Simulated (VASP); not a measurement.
## RbH6Pt: single point with PBE+U

Crystal: RbH6Pt.

```xyz
8
Lattice="7.6760 0.0000 0.0000 -3.8380 6.6476 0.0000 0.0000 0.0000 5.8064" Properties=species:S:1:pos:R:3 pbc="T T T"
Rb    0.0000    0.0000    0.0000
H     2.2440    3.1362    0.0000
H     3.8380    0.3753    0.0000
H     5.4320    3.1362    0.0000
H     1.5940    3.5114    0.0000
H     0.0000    6.2723    0.0000
H    -1.5940    3.5114    0.0000
Pt    0.0000    0.0000    2.9032
```

| Property | Result |
| --- | --- |
| Program | VASP 6.6.1 |
| Task | single point |
| Functional | PBE |
| Potentials or basis | VASP PAW PBE potentials, release 64 (Rb_sv, H, Pt) |
| Cutoff | 500 eV |
| k mesh | 6 × 6 × 6 |
| Occupations | gaussian, width 0.1 eV |
| Spin | no spin polarisation |
| Hubbard terms | Pt d U = 6.0 eV |

```
Pressure               : -0.2 GPa
Largest force          : 0.006 eV/Å
Band gap on the k mesh : zero (an odd number of electrons rules out a gap without spin polarisation)
```

Forces on the atoms (eV/Å):
```
Rb   0.000  0.000  0.000
H   -0.005  0.003  0.000
H    0.000 -0.006  0.000
H    0.005  0.003  0.000
H    0.005 -0.003  0.000
H    0.000  0.006  0.000
H   -0.005 -0.003  0.000
Pt   0.000  0.000  0.000
```

Stress tensor (GPa, compression positive):
```
-0.07  0.00  0.00
 0.00 -0.07  0.00
 0.00  0.00 -0.61
```

Levels at points of the mesh, in eV from the Fermi level:
```csv
k point,band 9,band 10,band 11,band 12,band 13,band 14,band 15,band 16
"(0.00, 0.00, 0.00)",-1.61,-1.61,-1.23,-1.23,-0.31,2.52,3.45,3.45
"(0.50, 0.00, 0.00)",-1.61,-1.61,-1.23,-1.23,-0.30,2.97,3.00,3.65
"(0.00, 0.00, 0.50)",-1.43,-1.27,-1.23,-1.23,0.49,2.70,3.14,3.69
"(0.50, 0.00, 0.50)",-1.43,-1.27,-1.23,-1.22,0.62,2.67,2.72,3.23
```

Eigenvalues of the final occupation matrices:
| site | spin | trace | eigenvalues |
| --- | --- | --- | --- |
| site 8 d | 1 | 4.66 | 0.92 0.92 0.94 0.94 0.94 |
| site 8 d | 2 | 4.66 | 0.92 0.92 0.94 0.94 0.94 |

Run time: 2.8 min on 1 thread of Intel Xeon 8481C, on a shared host, peak memory 0.45 GiB.

Caveat: spin-orbit coupling is left out, which moves the levels of the heavy elements; an odd number of electrons without spin polarisation forces a metal; a magnetic or distorted state may lie lower; U without spin polarisation on a metal has little footing; the U is typed as a test and isn't derived for this compound.
